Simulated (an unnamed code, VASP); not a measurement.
**Two plane-wave programs on HgS**

The input INCAR:

```
  ALGO = Normal
  EDIFF = 1E-7
  EDIFFG = -0.002
  ENCUT = 450
  GGA = PS
  GGA_COMPAT = False
  IBRION = 2
  ISIF = 2
  ISMEAR = 0
  LASPH = True
  LCHARG = False
  LREAL = False
  LWAVE = False
  NELM = 120
  NELMIN = 4
  NSW = 100
  PREC = Accurate
  SIGMA = 0.01
```

The input KPOINTS:

```
k-points
0
Gamma
  6 6 2
```

POSCAR

```
HgS
1.0
    4.0969855657      0.0000000000      0.0000000000
   -2.0484927829      3.5480935789      0.0000000000
    0.0000000000      0.0000000000      9.3128308499
Hg S
3 3
Direct
    0.7101156876      0.0000000000      0.6666666667
    0.0000000000      0.7101156876      0.3333333333
    0.2898843124      0.2898843124      0.0000000000
    0.4998138734      0.0000000000      0.1666666667
    0.0000000000      0.4998138734      0.8333333333
    0.5001861266      0.5001861266      0.5000000000
```

Input for the unnamed code:

```yaml
crystal:
  lattice:
    - [4.09698556572, 0.0, 0.0]
    - [-2.04849278286, 3.54809357886, 0.0]
    - [0.0, 0.0, 9.31283084992]
  atoms:
    - { symbol: Hg, position: [0.71011568764, 0.0, 0.666666666667] }
    - { symbol: Hg, position: [0.0, 0.71011568764, 0.333333333333] }
    - { symbol: Hg, position: [0.28988431236, 0.28988431236, 0.0] }
    - { symbol: S, position: [0.49981387342, 0.0, 0.166666666667] }
    - { symbol: S, position: [0.0, 0.49981387342, 0.833333333333] }
    - { symbol: S, position: [0.50018612658, 0.50018612658, 0.5] }
kpoints:
  mp_grid: { grid: [6, 6, 2] }
scf:
  occupations: { method: fixed }
hamiltonian:
  xc: pbesol
  pseudopotentials: { kind: paw }
relax:
  f_tol: 0.002
  max_steps: 80
output:
  forces: true
  stress: true
  write_density: true
  write_potential: true
  elf: true
  volumetric_format: npy
```

Change from the starting cell: volume scaled by 0.970, atoms relaxed by PAW.

Alike in both runs: task relaxation of the atoms; functional PBEsol; k mesh 6 × 6 × 2; no spin polarisation.

|  | VASP | unnamed code |
| --- | --- | --- |
| version | VASP 6.6.1 | unnamed code |
| potentials or method | VASP PAW PBE potentials, release 64 (Hg, S) | PAW with the unnamed code's default frozen-core files, scalar-relativistic |
| plane-wave cutoff (eV) | 450 | 420 |
| occupations | gaussian, width 0.01 eV | fixed |
| valence electrons in the cell | 54 | 78 |

```tsv
	VASP	unnamed code	unnamed code less VASP
gap on the k mesh at the Fermi level, each at its own relaxed structure (eV)	1.09	1.14	+0.055
```

VASP's potentials were made for PBE, not for PBEsol. VASP's potentials hold 54 valence electrons a cell and the unnamed code's 78, so a difference there can come from the potentials and not from the codes. The unnamed code's warnings: stress scf threshold loose.

Spin-orbit coupling is off throughout.

How long it took:

|  | unnamed code | VASP |
| --- | --- | --- |
| wall time | 9.7 s | not given |
| run on | 2 threads | 1 core |
| processor | AMD EPYC 7R43 (Zen 3) | Intel Xeon Platinum 8259CL (Skylake/Cascade Lake) |
| launch command | `dft run input.yaml --threads 2 --pin off --max-ram 6144MiB --backend cpu --events-out ev --progress --plain --runs-dir out` | `mpirun -np 1 vasp_std > vasp.out` |

Each time is that of a single run on a host shared with other jobs, which can slow it. The unnamed code's time covers its whole relaxation, of 5 steps. The unnamed code was a development build.
